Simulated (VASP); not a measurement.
A run of VASP 6.6.1 is set up as follows.

File INCAR:

```
SYSTEM = H7C16O
PREC = Accurate
ENCUT = 520
EDIFF = 1E-6
ISMEAR = -1
SIGMA = 0.05
LREAL = Auto
LASPH = .TRUE.
NELM = 150
ALGO = Normal
ISIF = 2
LWAVE = .FALSE.
LCHARG = .FALSE.
ISPIN = 2
MAGMOM = 0 0 0 0 0 0 0 0 0 0 0 0 0 0 0 0 0 0 0 0.3 0 0 0 0
LORBIT = 11
GGA = PE
NBANDS = 60
```

The input KPOINTS:

```
regular mesh
0
G
  2 2 1
  0 0 0
```

Contents of POSCAR:

```
H7C16O
1.0
    5.0487420000      0.0000000000      0.0000000000
    2.5243710000      4.3723390000      0.0000000000
    0.0000000000      0.0000000000     15.7764260000
H C O
7 16 1
Direct
    0.1666721879      0.1666613682      0.0633857123
    0.6666779319      0.1666613682      0.0633857123
    0.1666715721      0.6666683439      0.0633857123
    0.6666575092      0.6666683439      0.0633857123
    0.4805942804     -0.0125562085      0.3722262571
   -0.0067352660      0.4266823776      0.3640621773
    0.2865088117      0.5552634414      0.4138643315
    0.1666721879      0.1666613682      0.1331099959
    0.6666779319      0.1666613682      0.1331099959
    0.1666715721      0.6666683439      0.1331099959
    0.6666575092      0.6666683439      0.1331099959
   -0.1666613682      0.3333227364      0.1657726535
    0.3333443758      0.3333227364      0.1657726535
   -0.1666619840      0.8333297121      0.1657726535
    0.3333437600      0.8333297121      0.1657726535
   -0.1586914070      0.3169470620      0.2606610648
    0.3463466287      0.3050998562      0.2639064133
   -0.1510819761      0.8282752092      0.2752651329
    0.3286262259      0.8262854275      0.2692751831
    0.0144714963     -0.0151177665      0.2950478137
    0.4903372435     -0.0049858897      0.2968352908
    0.0057535362      0.4869933461      0.3006511107
    0.5129321841      0.4814814222      0.2993897350
    0.4995534892      0.4523436998      0.3954507821
```

Potentials or basis: VASP PAW PBE potentials, release 64 (H, C, O).

Launch:

```sh
$ cat potpaw_PBE.64/H/POTCAR potpaw_PBE.64/C/POTCAR potpaw_PBE.64/O/POTCAR > POTCAR
$ mpirun -np 1 vasp_std > vasp.out
```

**Question.** Estimate the band gap on the k mesh.

**Answer.** 1.07 eV (least direct gap 1.21 eV).

**Question.** What does it give for the site moments?

**Answer.** H +0.00, +0.01, -0.00 (each value once); C -0.00, -0.01, +0.01, +0.02, +0.00, +0.07, +0.04, +0.39 (each value once); O +0.01 μB.

Forces on the atoms (eV/Å):
```
H   -0.037 -0.051 -0.198
H   -0.001 -0.056 -0.230
H   -0.006 -0.065 -0.232
H    0.018  0.009 -0.208
H    0.286  0.485 -2.046
H    0.478  0.414  1.794
H    0.081  0.129 -0.444
C    0.068 -0.078  1.160
C   -0.069 -0.173  1.215
C   -0.061  0.085  1.684
C    0.047  0.131  1.915
C   -0.295 -0.277 -1.800
C   -0.095 -0.704 -0.707
C    0.492 -0.269 -0.285
C   -0.398 -0.490 -0.627
C    0.488  1.164  3.758
C   -0.211  4.202  1.048
C   -3.306 -1.308 -1.493
C    2.138 -1.890 -1.132
C   -1.299  1.973 -1.263
C    2.095 -2.137  3.107
C    0.198 -0.847 -3.376
C   -2.278 -0.430 -0.072
O    1.668  0.181 -1.570
```

Caveat: the k points lie up to 0.72 Å⁻¹ apart; there is no dipole correction, which matters where the two faces differ.

The PBE single point behind this (24 atoms in its input) took 4 min of wall time on one MPI rank of AMD EPYC 9R45 (Zen 5). The host was shared with other jobs.
